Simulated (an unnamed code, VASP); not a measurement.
# Two plane-wave programs on ScTeAs3

```
Sc Te As
1.0
     0.00000    5.02932    5.02932
     5.02932    0.00000    5.02932
     5.02932    5.02932    0.00000
Sc Te As
2 2 6
Direct
  0.50000 0.50000 0.50000
  0.00000 0.00000 0.00000
  0.75000 0.75000 0.75000
  0.25000 0.25000 0.25000
  0.76670 0.23330 0.23330
  0.23330 0.23330 0.76670
  0.23330 0.76670 0.76670
  0.23330 0.76670 0.23330
  0.76670 0.23330 0.76670
  0.76670 0.76670 0.23330
```

Change from the starting cell: species swapped into the CsTlCl3 type (Fm-3m, No. 225).

Alike in both runs: task relaxation of cell and atoms; functional PBE; k mesh 4 × 4 × 4; occupations gaussian, width 0.1 eV; no spin polarisation.

```csv
,VASP,unnamed code
version,VASP 6.6.1,unnamed code
potentials or method,"VASP PAW PBE potentials, release 64 (Sc_sv, Te, As)","scalar-relativistic, plane waves, PAW"
plane-wave cutoff (eV),600,420
valence electrons in the cell,64,144
```

VASP gave:

* gap on the k mesh at the Fermi level, each at its own relaxed structure (eV): none
* relaxed volume (Å³/atom): 26.95
* relaxed length of the cell vector where the two differ most in proportion (Å): 7.250

Q: Which values does the unnamed code return?

A: gap on the k mesh at the Fermi level, each at its own relaxed structure (eV): none; relaxed volume (Å³/atom): 26.89; relaxed length of the cell vector where the two differ most in proportion (Å): 7.245.

A gap of «none» marks a metal or a gap that the smearing closes. VASP's potentials hold 64 valence electrons a cell and the unnamed code's 144, so a difference there can come from the potentials and not from the codes.

Neither program's run includes spin-orbit coupling.

Time and hardware:

- unnamed code: 115 s of wall time on 1 thread of an Intel Xeon at 2.5 GHz (Skylake/Cascade Lake), started by `dft run input.yaml --threads 1 --pin off --max-ram 2560MiB --backend cpu --events-out ev --progress --plain --runs-dir out`.

Each run was timed once on a shared host, so it is rough. The unnamed code's time covers its whole relaxation, of 5 steps. The unnamed code was a development build. These times show the scale of the cost.
